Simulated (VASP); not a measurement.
# CoW3 (Pmm2) in VASP: single point with PBEsol

Aim: the single point of CoW3 with PBEsol.

Everything below comes from runs of VASP 6.6.1. Logs are shortened: lines on timing, memory, paths and dates and some standing lists are left out, and cuts for length are marked.

## Step 1: The cell of the first run

The structure is orthorhombic, space group Pmm2 (No. 25). Conventional cell: a = 3.858 Å, b = 3.858 Å, c = 3.858 Å, α = 90.00°, β = 90.00°, γ = 90.00°. Within 3.5 Å of Co (site symmetry mm2) lie 12 W at 2.63 to 2.83 Å. Within 3.5 Å of W (site symmetry mm2) lie 4 Co at 2.63 to 2.83 Å and 8 W at 2.63 to 2.83 Å. Within 3.6 Å of W (site symmetry mm2) lie 4 Co at 2.73 Å and 8 W at 2.73 Å. Within 3.5 Å of W (site symmetry mm2) lie 8 W at 2.63 to 2.83 Å and 4 Co at 2.73 Å.

## Step 2: Single point, PBEsol (atom 2 (W) moved +0.140 Å along Cartesian [0 0 1])

File INCAR:

```
SYSTEM = CoW3
ALGO     = Fast           ! electronic algorithm
EDIFF    = 1E-6           ! SCF threshold, eV
ENCUT    = 520            ! plane-wave cutoff, eV
GGA      = PS             ! functional
ISIF     = 2              ! what is computed and relaxed
ISMEAR   = 0              ! smearing method
LASPH    = .TRUE.         ! aspherical terms in the spheres
LCHARG   = .FALSE.        ! write CHGCAR
LREAL    = .FALSE.        ! projectors in reciprocal space
LWAVE    = .FALSE.        ! write WAVECAR
NBANDS   = 34             ! bands
NELM     = 80             ! most SCF steps
PREC     = Accurate       ! precision mode
SIGMA    = 0.15           ! smearing width, eV
```

File KPOINTS:

```
k-points
0
G
  12 12 12
  0 0 0
```

File POSCAR:

```
CoW3
1.0
    3.8582449849      0.0000000000      0.0000000000
    0.0000000000      3.8582449849      0.0000000000
    0.0000000000      0.0000000000      3.8582449849
Co W
1 3
Direct
    0.0000000000      0.0000000000      0.0000000000
    0.0000000000      0.5000000000      0.5362859281
    0.5000000000      0.0000000000      0.5000000000
    0.5000000000      0.5000000000      0.0000000000
```

Potentials or basis: VASP PAW PBE potentials, release 64 (Co, W_sv).

Launch:

```sh
$ cat potpaw_PBE.64/Co/POTCAR potpaw_PBE.64/W_sv/POTCAR > POTCAR
$ mpirun -np 1 vasp_std > vasp.out
```

OUTCAR:

```text
SYSTEM = CoW3
   EDIFF = 1E-6
   ENCUT = 520
   GGA = PS
   ISIF = 2
   ISMEAR = 0
   LASPH = .TRUE.
   LREAL = .FALSE.
   NELM = 80
   PREC = Accurate

 ion  position               nearest neighbor table
   1  0.000  0.000  0.000-   2 2.63   2 2.63   4 2.73   3 2.73   3 2.73   4 2.73   3 2.73   4 2.73
                             3 2.73   4 2.73   2 2.83   2 2.83
   2  0.000  0.500  0.536-   1 2.63   4 2.63   1 2.63   4 2.63   3 2.73   3 2.73   3 2.73   3 2.73
                             1 2.83   4 2.83   4 2.83   1 2.83
   3  0.500  0.000  0.500-   1 2.73   4 2.73   1 2.73   4 2.73   4 2.73   4 2.73   1 2.73   1 2.73
                             2 2.73   2 2.73   2 2.73   2 2.73
   4  0.500  0.500  0.000-   2 2.63   2 2.63   3 2.73   3 2.73   1 2.73   3 2.73   3 2.73   1 2.73
                             1 2.73   1 2.73   2 2.83   2 2.83

  LATTYP: Found a simple cubic cell.
 ALAT       =     3.8582449849

  Lattice vectors:

 A1 = (   3.8582449849,   0.0000000000,   0.0000000000)
 A2 = (   0.0000000000,   3.8582449849,   0.0000000000)
 A3 = (   0.0000000000,   0.0000000000,   3.8582449849)

Analysis of symmetry for initial positions (statically):
=====================================================================
 Subroutine PRICEL returns:
 Original cell was already a primitive cell.

 Routine SETGRP: Setting up the symmetry group for a
 simple cubic supercell.

 Subroutine GETGRP returns: Found  4 space group operations
 (whereof  4 operations were pure point group operations)
 out of a pool of 48 trial point group operations.

The static configuration has the point symmetry C_2v.

Analysis of symmetry for dynamics (positions and initial velocities):
=====================================================================
 Subroutine PRICEL returns:
 Original cell was already a primitive cell.

 Routine SETGRP: Setting up the symmetry group for a
 simple cubic supercell.

 Subroutine GETGRP returns: Found  4 space group operations
 (whereof  4 operations were pure point group operations)
 out of a pool of 48 trial point group operations.

The dynamic configuration has the point symmetry C_2v.

 Subroutine INISYM returns: Found  4 space group operations
 (whereof  4 operations are pure point group operations),
 and found     1 'primitive' translations

----------------------------------------------------------------------------------------

                                     Primitive cell

  volume of cell :      57.4340

  direct lattice vectors                    reciprocal lattice vectors
[... 95 lines left out ...]
   IBRION =     -1    ionic relax: 0-MD 1-quasi-New 2-CG
   NFREE  =      0    steps in history (QN), initial steepest desc. (CG)
   ISIF   =      2    stress and relaxation
   ISYM   =      2    0-nonsym 1-usesym 2-fastsym
   POTIM  = 0.5000    time-step for ionic-motion
   TEBEG  =    0.0;   TEEND  =   0.0 temperature during run
   PSTRESS=    0.0 pullay stress
   NELECT =      51.0000    total number of electrons
   NUPDOWN=      -1.0000    fix difference up-down
   EMIN   =  10.00;   EMAX   =-10.00  energy-range for DOS
   EFERMI =   0.00;   METHOD = LEGACY
   ISMEAR =     0;   SIGMA  =   0.15  broadening in eV -4-tet -1-fermi 0-gaus
   EFERMI_NEDOS =   21; number of points for ismear=-14 and -15
   IALGO  =     68    algorithm
   IMIX   =      4    mixing-type and parameters
     AMIX     =   0.40;   BMIX     =  1.00
     AMIX_MAG =   1.60;   BMIX_MAG =  1.00
  volume/ion in A,a.u.               =      14.36        96.90
  Fermi-wavevector in a.u.,A,eV,Ry     =   1.573530  2.973541 33.687989  2.475997
  Thomas-Fermi vector in A             =   2.674801
   LORBIT       =      0    0 simple, 1 ext, 2 COOP (PROOUT), +10 PAW based schemes
   GGA     = PS    functional components
   LHFCALC =     F    Hartree Fock is set to
   AEXX    =    0.0000 exact exchange contribution
   IVDW    =     0    specifies the selected vdW correction
   LEPSILON=     F    determine dielectric tensor
   LRPA    =     F    only Hartree local field effects (RPA)
 non-spin polarized calculation
 RMM-DIIS sequential band-by-band and
 Gauss-broadening in eV      SIGMA  =   0.15
  energy-cutoff  :      520.00
  volume of cell :       57.43
 maximum number of plane-waves:      1568
 NGX is ok and might be reduce to    30
   NGX = 15   NGY = 15   NGZ = 15

 number of electron      51.0000020 magnetization

 Free energy of the ion-electron system (eV)
  ---------------------------------------------------
  ext. energy  EPLUGINS =         0.00000000
  ---------------------------------------------------
  free energy    TOTEN  =       -48.02071936 eV

  energy without entropy =      -47.96829559  energy(sigma->0) =      -47.99450747

 E-fermi :  10.8095     XC(G=0): -13.8061

 val. band max:       10.8092993461   @ k =  -0.0833   0.1667   0.5000
 cond. band min:      10.8099465816   @ k =  -0.2500   0.5000   0.0833
 fundamental gap:      0.0006472356
 Fermi energy:        10.8095421180

 k-point     1 :       0.0000    0.0000    0.0000
  band No.  band energies     occupation
      1     -62.7741      2.00000
      2     -62.5938      2.00000
      3     -62.5641      2.00000
      4     -27.5474      2.00000
      5     -27.5327      2.00000
      6     -27.5279      2.00000
[... 877 lines left out ...]
     33      15.9537      0.00000
     34      17.2217      0.00000

 [... further k-points ...]

------------------------ aborting loop because EDIFF is reached ----------------------------------------

  FORCE on cell =-STRESS in cart. coord.  units (eV):
  Direction    XX          YY          ZZ          XY          YZ          ZX
  --------------------------------------------------------------------------------------
  -------------------------------------------------------------------------------------
  Total        1.0585529      0.5854636      0.5754100      0.0000000      0.0000000      0.0000000
  in kB       29.5293414     16.3320644     16.0516092      0.0000000      0.0000000      0.0000000
  external PRESSURE =      20.6376717 kB  Pullay stress =       0.0000000 kB

 VOLUME and BASIS-vectors are now :
 -----------------------------------------------------------------------------
  energy-cutoff  :      520.00
  volume of cell :       57.43
      direct lattice vectors                 reciprocal lattice vectors
     3.858244985  0.000000000  0.000000000     0.259185201  0.000000000  0.000000000
     0.000000000  3.858244985  0.000000000     0.000000000  0.259185201  0.000000000
     0.000000000  0.000000000  3.858244985     0.000000000  0.000000000  0.259185201

 POSITION                                       TOTAL-FORCE (eV/Angst)
 -----------------------------------------------------------------------------------
      0.00000      0.00000      0.00000         0.000000      0.000000      0.636315
      0.00000      1.92912      2.06912         0.000000      0.000000     -1.908612
      1.92912      0.00000      1.92912         0.000000      0.000000     -0.126814
      1.92912      1.92912      0.00000         0.000000      0.000000      1.399111
 -----------------------------------------------------------------------------------
    total drift:                                0.000000      0.000000      0.000225

  FREE ENERGIE OF THE ION-ELECTRON SYSTEM (eV)
  ---------------------------------------------------
  free  energy   TOTEN  =       -48.0207193601 eV

  energy  without entropy=      -47.9682955895  energy(sigma->0) =      -47.99450747
```

stdout:

```text
POSCAR found type information on POSCAR CoW
 POSCAR found :  2 types and       4 ions
 scaLAPACK will be used
 -----------------------------------------------------------------------------
|                                                                             |
|                                                                             |
|     You enforced a specific xc type in the INCAR file but a different       |
|     I HOPE YOU KNOW WHAT YOU ARE DOING!                                     |
|                                                                             |
 -----------------------------------------------------------------------------

 LDA part: xc-table for (Slater+PW92), standard interpolation
 POSCAR, INCAR and KPOINTS ok, starting setup
 FFT: planning ... GRIDC
 FFT: planning ... GRID_SOFT
 FFT: planning ... GRID
 WAVECAR not read
 entering main loop
```

It took 25 min on 1 thread of Intel Xeon 8259CL, shared host; peak memory 0.61 GiB.

Results:

| Item | Value |
| --- | --- |
| Free energy | -48.0207 eV |
| Pressure | 2.1 GPa |
| Largest force | 1.909 eV/Å |
| Band gap on the k mesh | zero (an odd number of electrons rules out a gap without spin polarisation) |

Forces on the atoms (eV/Å):
```
Co   0.000  0.000  0.636
W    0.000  0.000 -1.909
W    0.000  0.000 -0.127
W    0.000  0.000  1.399
```

Caveat: the cell differs from its parent crystal (atom 2 (W) moved +0.140 Å along Cartesian [0 0 1]); the PAW data sets were made with another functional, which shifts forces and pressure a little; spin-orbit coupling is left out, which moves the levels of the heavy elements; the run has no spin polarisation.
